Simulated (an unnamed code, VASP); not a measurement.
## Pb in VASP and in the unnamed code

```
Pb
1.0
     0.00000    2.42450    2.42450
     2.42450    0.00000    2.42450
     2.42450    2.42450    0.00000
Pb
1
Direct
  0.00000 0.00000 0.00000
```

Alike in both runs: task single point; functional HSE06; k mesh 5 × 5 × 5; occupations fermi-dirac, width 0.05 eV; no spin polarisation.

```csv
,VASP,unnamed code
version,VASP 6.6.1,unnamed code
potentials or method,"VASP PAW PBE potentials, release 64 (Pb_d)",unnamed-code PAW
plane-wave cutoff (eV),520,420
valence electrons in the cell,14,14
```

|  | VASP | unnamed code | unnamed code less VASP |
| --- | --- | --- | --- |
| gap on the k mesh at the Fermi level (eV) | none | none | - |
| pressure (GPa) | 4.0 | 4.0 | +0.06 |

A gap of «none» marks a metal or a gap that the smearing closes. With one functional, cell and mesh, what is left measures potentials, basis and numerics.

The k mesh is coarse, so the values compare programs but aren't converged. Neither program's run includes spin-orbit coupling.

Cost of the runs:

|  | VASP | unnamed code |
| --- | --- | --- |
| wall time | not given | 5.3 s |
| run on | 1 core | 2 threads |
| processor | Intel Xeon Platinum 8259CL (Skylake/Cascade Lake) | AMD EPYC 9R14 (Zen 4) |
| launch command | `mpirun -np 1 vasp_std > vasp.out` | `dft run input.yaml --threads 2 --pin off --max-ram 5632MiB --backend cpu --events-out ev --progress --plain --runs-dir out` |

Each run was timed once on a host shared with other jobs, which can slow it. A time includes anything else that the run computed. The unnamed code was a development build. These times show the scale of the cost.
